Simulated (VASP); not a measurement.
The system is ZnO.

```
CELL_PARAMETERS angstrom
3.23735 0.00000 0.00000
-1.61868 2.80363 0.00000
0.00000 0.00000 5.22206
ATOMIC_POSITIONS crystal
Zn 0.66667 0.33333 0.50059
Zn 0.33333 0.66667 0.00059
O 0.66667 0.33333 0.87972
O 0.33333 0.66667 0.37972
```

- Program: VASP 6.6.1
- Task: relaxation of cell and atoms
- Functional: PBE
- Potentials or basis: VASP PAW PBE potentials, release 64 (Zn, O)
- Cutoff: 600 eV
- k mesh: 6 × 6 × 4
- Occupations: gaussian, width 0.1 eV
- Spin: no spin polarisation

At the start: pressure 6.5 GPa; volume 11.85 Å³/atom.

Task: Where does the relaxation end?

Result: Over 3 steps the energy falls by 10.5 meV/atom and the volume is 12.40 Å³/atom (+4.6 %); space group P6_3mc (No. 186, to 0.1 Å) before and after.

Step by step:
| step | energy change (eV) | largest force (eV/Å) | pressure (GPa) | volume (Å³) |
| --- | --- | --- | --- | --- |
| 1 | 0.0000 | 0.0020 | 6.46 | 47.40 |
| 2 | -0.0317 | 0.0013 | -2.78 | 50.75 |
| 3 | -0.0421 | 0.0015 | 0.03 | 49.58 |

Final structure:
```
CELL_PARAMETERS angstrom
3.28630 0.00000 0.00000
-1.64315 2.84602 0.00000
0.00000 0.00000 5.30146
ATOMIC_POSITIONS crystal
Zn 0.66667 0.33333 0.50058
Zn 0.33333 0.66667 0.00058
O 0.66667 0.33333 0.87973
O 0.33333 0.66667 0.37973
```

Cost: the PBE cell relaxation behind this (4 atoms in its input) took 79 s (wall time) on one MPI rank of Intel Xeon 8481C. The command was `mpirun -np 1 vasp_std > vasp.out`. The host was shared, so the time is rough.
